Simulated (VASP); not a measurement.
# BP in VASP: notebook

BP is run at these levels: PBE; tasks: single point.

Program: VASP 6.6.1. These are calculated values, not measurements. Logs are shortened: lines on timing, memory, paths and dates and some standing lists are left out, and cuts for length are marked.

### Step 1. The cell of the first run

It takes space group R3m (No. 160, trigonal). Conventional cell: a = 3.192 Å, b = 3.192 Å, c = 7.865 Å, α = 90.00°, β = 90.00°, γ = 120.00°. B (site symmetry 3m) has 4 P at 1.96 Å within 2.6 Å. Within 2.6 Å of P (site symmetry 3m) lie 4 B at 1.96 Å.

### Step 2. Single point, PBE (epitaxial 111 strain -0.5%)

INCAR

```
PREC = Accurate ; ENCUT = 520
EDIFF = 1E-6 ; ISMEAR = 0
SIGMA = 0.01 ; LREAL = F
LASPH = T ; NELM = 60
ALGO = Normal ; ISIF = 2
LWAVE = F ; LCHARG = F
GGA = PE ; NBANDS = 11
```

KPOINTS

```
regular mesh
0
Gamma
  6 6 6
```

POSCAR

```
BP
1.0
    0.0089910429      2.2659651511      2.2659651511
    2.2659651511      0.0089910429      2.2659651511
    2.2659651511      2.2659651511      0.0089910429
B P
1 1
Direct
    0.0001565426      0.0001565426      0.0001565426
    0.2498434574      0.2498434574      0.2498434574
```

Potentials or basis: VASP PAW PBE potentials, release 64 (B, P).

Command:

```bash
cat potpaw_PBE.64/B/POTCAR potpaw_PBE.64/P/POTCAR > POTCAR
mpirun -np 1 vasp_std > vasp.out
```

OUTCAR:

```text
PREC = Accurate
   ENCUT = 520
   EDIFF = 1E-6
   ISMEAR = 0
   LREAL = F
   LASPH = T
   NELM = 60
   ISIF = 2
   GGA = PE

 ion  position               nearest neighbor table
   1  0.000  0.000  0.000-   2 1.96   2 1.96   2 1.96   2 1.96
   2  0.250  0.250  0.250-   1 1.96   1 1.96   1 1.96   1 1.96

  LATTYP: Found a trigonal (rhomboedric) cell.
 ALAT       =     3.2045712616
 COS(alpha) =     0.5039638974

  Lattice vectors:

 A1 = (   0.0089910429,   2.2659651511,   2.2659651511)
 A2 = (   2.2659651511,   0.0089910429,   2.2659651511)
 A3 = (   2.2659651511,   2.2659651511,   0.0089910429)

Analysis of symmetry for initial positions (statically):
=====================================================================
 Subroutine PRICEL returns:
 Original cell was already a primitive cell.

 Routine SETGRP: Setting up the symmetry group for a
 trigonal (rhombohedral) supercell.

 Subroutine GETGRP returns: Found  6 space group operations
 (whereof  6 operations were pure point group operations)
 out of a pool of 12 trial point group operations.

The static configuration has the point symmetry C_3v.

Analysis of symmetry for dynamics (positions and initial velocities):
=====================================================================
 Subroutine PRICEL returns:
 Original cell was already a primitive cell.

 Routine SETGRP: Setting up the symmetry group for a
 trigonal (rhombohedral) supercell.

 Subroutine GETGRP returns: Found  6 space group operations
 (whereof  6 operations were pure point group operations)
 out of a pool of 12 trial point group operations.

The dynamic configuration has the point symmetry C_3v.

 Subroutine INISYM returns: Found  6 space group operations
 (whereof  6 operations are pure point group operations),
 and found     1 'primitive' translations

----------------------------------------------------------------------------------------

                                     Primitive cell

  volume of cell :      23.1311

  direct lattice vectors                    reciprocal lattice vectors
     0.008991043  2.265965151  2.265965151    -0.221974191  0.221096909  0.221096909
     2.265965151  0.008991043  2.265965151     0.221096909 -0.221974191  0.221096909
[... 89 lines left out ...]
   IBRION =     -1    ionic relax: 0-MD 1-quasi-New 2-CG
   NFREE  =      0    steps in history (QN), initial steepest desc. (CG)
   ISIF   =      2    stress and relaxation
   ISYM   =      2    0-nonsym 1-usesym 2-fastsym
   POTIM  = 0.5000    time-step for ionic-motion
   TEBEG  =    0.0;   TEEND  =   0.0 temperature during run
   PSTRESS=    0.0 pullay stress
   NELECT =       8.0000    total number of electrons
   NUPDOWN=      -1.0000    fix difference up-down
   EMIN   =  10.00;   EMAX   =-10.00  energy-range for DOS
   EFERMI =   0.00;   METHOD = LEGACY
   ISMEAR =     0;   SIGMA  =   0.01  broadening in eV -4-tet -1-fermi 0-gaus
   EFERMI_NEDOS =   21; number of points for ismear=-14 and -15
   IALGO  =     38    algorithm
   IMIX   =      4    mixing-type and parameters
     AMIX     =   0.40;   BMIX     =  1.00
     AMIX_MAG =   1.60;   BMIX_MAG =  1.00
  volume/ion in A,a.u.               =      11.57        78.05
  Fermi-wavevector in a.u.,A,eV,Ry     =   1.149139  2.171557 17.966762  1.320520
  Thomas-Fermi vector in A             =   2.285810
   LORBIT       =      0    0 simple, 1 ext, 2 COOP (PROOUT), +10 PAW based schemes
   GGA     = PE    functional components
   LHFCALC =     F    Hartree Fock is set to
   AEXX    =    0.0000 exact exchange contribution
   IVDW    =     0    specifies the selected vdW correction
   LEPSILON=     F    determine dielectric tensor
   LRPA    =     F    only Hartree local field effects (RPA)
 non-spin polarized calculation
 Gauss-broadening in eV      SIGMA  =   0.01
  energy-cutoff  :      520.00
  volume of cell :       23.13
 maximum number of plane-waves:       636
   NGX = 11   NGY = 11   NGZ = 11

 number of electron       8.0000000 magnetization

 Free energy of the ion-electron system (eV)
  ---------------------------------------------------
  ext. energy  EPLUGINS =         0.00000000
  ---------------------------------------------------
  free energy    TOTEN  =       -12.90989759 eV

  energy without entropy =      -12.90989759  energy(sigma->0) =      -12.90989759

 E-fermi :   7.7084     XC(G=0): -10.9474

 val. band max:        7.5744381786   @ k =   0.0000   0.0000   0.0000
 cond. band min:       8.8614571096   @ k =   0.5000   0.5000   0.0000
 fundamental gap:      1.2870189309
 Fermi energy:         7.7084017077

 k-point     1 :       0.0000    0.0000    0.0000
  band No.  band energies     occupation
      1      -7.9944      2.00000
      2       7.5239      2.00000
      3       7.5744      2.00000
      4       7.5744      2.00000
      5      10.9015      0.00000
      6      11.0041      0.00000
      7      11.0041      0.00000
      8      15.0868      0.00000
      9      19.1373      0.00000
     10      19.7112      0.00000
     11      19.7112      0.00000
[... 309 lines left out ...]
 k-point    24 :      -0.3333    0.5000    0.1667
  band No.  band energies     occupation
      1      -2.8816      2.00000
      2      -0.7124      2.00000
      3       2.2017      2.00000
      4       2.3280      2.00000
      5      11.3820      0.00000
      6      12.0270      0.00000
      7      16.7380      0.00000
      8      17.4157      0.00000
      9      20.5732      0.00000
     10      23.8423      0.00000
     11      24.1659      0.00000

 [... further k-points ...]

------------------------ aborting loop because EDIFF is reached ----------------------------------------

  FORCE on cell =-STRESS in cart. coord.  units (eV):
  Direction    XX          YY          ZZ          XY          YZ          ZX
  --------------------------------------------------------------------------------------
  -------------------------------------------------------------------------------------
  Total        0.3927392      0.3927392      0.3927392     -0.1098872     -0.1098872     -0.1098872
  in kB       27.2030534     27.2030534     27.2030534     -7.6113270     -7.6113270     -7.6113270
  external PRESSURE =      27.2030534 kB  Pullay stress =       0.0000000 kB

 VOLUME and BASIS-vectors are now :
 -----------------------------------------------------------------------------
  energy-cutoff  :      520.00
  volume of cell :       23.13
      direct lattice vectors                 reciprocal lattice vectors
     0.008991043  2.265965151  2.265965151    -0.221974191  0.221096909  0.221096909
     2.265965151  0.008991043  2.265965151     0.221096909 -0.221974191  0.221096909
     2.265965151  2.265965151  0.008991043     0.221096909  0.221096909 -0.221974191

 POSITION                                       TOTAL-FORCE (eV/Angst)
 -----------------------------------------------------------------------------------
      0.00071      0.00071      0.00071         0.001971      0.001971      0.001971
      1.13452      1.13452      1.13452        -0.001971     -0.001971     -0.001971
 -----------------------------------------------------------------------------------
    total drift:                                0.000003      0.000003      0.000003

  FREE ENERGIE OF THE ION-ELECTRON SYSTEM (eV)
  ---------------------------------------------------
  free  energy   TOTEN  =       -12.9098975876 eV

  energy  without entropy=      -12.9098975876  energy(sigma->0) =      -12.90989759
```

OSZICAR:

```text
N       E                     dE             d eps       ncg     rms          rms(c)
DAV:   1     0.804445298357E+01    0.80445E+01   -0.39093E+03   704   0.657E+02
DAV:   2    -0.130689013815E+02   -0.21113E+02   -0.20044E+02   957   0.107E+02
DAV:   3    -0.136423656670E+02   -0.57346E+00   -0.57241E+00   883   0.153E+01
DAV:   4    -0.136445366737E+02   -0.21710E-02   -0.21709E-02   798   0.113E+00
DAV:   5    -0.136445482479E+02   -0.11574E-04   -0.11574E-04   859   0.820E-02    0.732E+00
DAV:   6    -0.130124517149E+02    0.63210E+00   -0.14240E+00   809   0.520E+00    0.394E+00
DAV:   7    -0.129173720994E+02    0.95080E-01   -0.24323E-01   876   0.246E+00    0.135E+00
DAV:   8    -0.129093533412E+02    0.80188E-02   -0.27478E-02   846   0.951E-01    0.197E-01
DAV:   9    -0.129096832698E+02   -0.32993E-03   -0.71665E-04   815   0.182E-01    0.129E-01
DAV:  10    -0.129098854351E+02   -0.20217E-03   -0.24677E-04   820   0.993E-02    0.280E-02
DAV:  11    -0.129098967054E+02   -0.11270E-04   -0.13102E-05   870   0.232E-02    0.348E-02
DAV:  12    -0.129098977316E+02   -0.10263E-05   -0.48065E-06   782   0.108E-02    0.163E-02
DAV:  13    -0.129098975876E+02    0.14397E-06   -0.13742E-07   400   0.241E-03
   1 F= -.12909898E+02 E0= -.12909898E+02  d E =-.600520E-82
```

stdout:

```text
POSCAR found type information on POSCAR B P
 POSCAR found :  2 types and       2 ions
 scaLAPACK will be used
 LDA part: xc-table for (Slater+PW92), standard interpolation
 POSCAR, INCAR and KPOINTS ok, starting setup
 FFT: planning ... GRIDC
 FFT: planning ... GRID_SOFT
 FFT: planning ... GRID
 WAVECAR not read
 entering main loop
```

It took 2.9 s on 1 thread of Intel Xeon 6975P-C (Granite Rapids), shared host; peak memory 0.13 GiB.

Results:

```yaml
Free_energy: -12.9099 eV
Pressure: 2.7 GPa
Largest_force: 0.003 eV/Å
Band_gap_on_the_k_mesh: 1.29 eV, indirect (least direct gap 3.33 eV)
```

Forces on the atoms (eV/Å):
```
B    0.002  0.002  0.002
P   -0.002 -0.002 -0.002
```

Caveat: the cell differs from its parent crystal (epitaxial 111 strain -0.5%). A k mesh can miss the band edges.

### Step 3. Single point, PBE (strain -2.5%)

INCAR

```
PREC = Accurate
ENCUT = 520
EDIFF = 1E-6
ISMEAR = -1
SIGMA = 0.02
LREAL = False
LASPH = True
NELM = 80
ALGO = Normal
ISIF = 2
LWAVE = False
LCHARG = False
GGA = PE
NBANDS = 11
```

KPOINTS

```
regular mesh
0
Gamma
  10 10 10
```

POSCAR

```
BP
1.0
    0.0000000000      2.2116077945      2.2116077945
    2.2116077945      0.0000000000      2.2116077945
    2.2116077945      2.2116077945      0.0000000000
B P
1 1
Direct
    0.0000000000      0.0000000000      0.0000000000
    0.2500000000      0.2500000000      0.2500000000
```

Potentials or basis: VASP PAW PBE potentials, release 64 (B, P).

Command:

```bash
cat potpaw_PBE.64/B/POTCAR potpaw_PBE.64/P/POTCAR > POTCAR
mpirun -np 1 vasp_std > vasp.out
```

It took 3.5 s on 1 thread of Intel Xeon 6975P-C (Granite Rapids), shared host; peak memory 0.13 GiB.

The run converged. Its results:

* Free energy: -12.8455 eV
* Pressure: 15.6 GPa
* Band gap on the k mesh: 1.13 eV, indirect (least direct gap 3.53 eV)

Levels at points of the mesh, in eV from the valence-band top:
```
           k point  band 1  band 2  band 3  band 4  band 5  band 6  band 7  band 8  band 9
(0.00, 0.00, 0.00)  -16.16    0.00    0.00    0.00    3.53    3.53    3.53    8.57   12.06
(0.50, 0.00, 0.00)  -12.54   -9.60   -1.85   -1.85    4.25    4.76    4.76   10.39   15.14
(0.50, 0.50, 0.00)  -10.89   -8.99   -4.39   -4.39    1.17    1.59   12.86   12.86   16.19
```

Caveat: the cell differs from its parent crystal (strain -2.5%). A k mesh can miss the band edges.
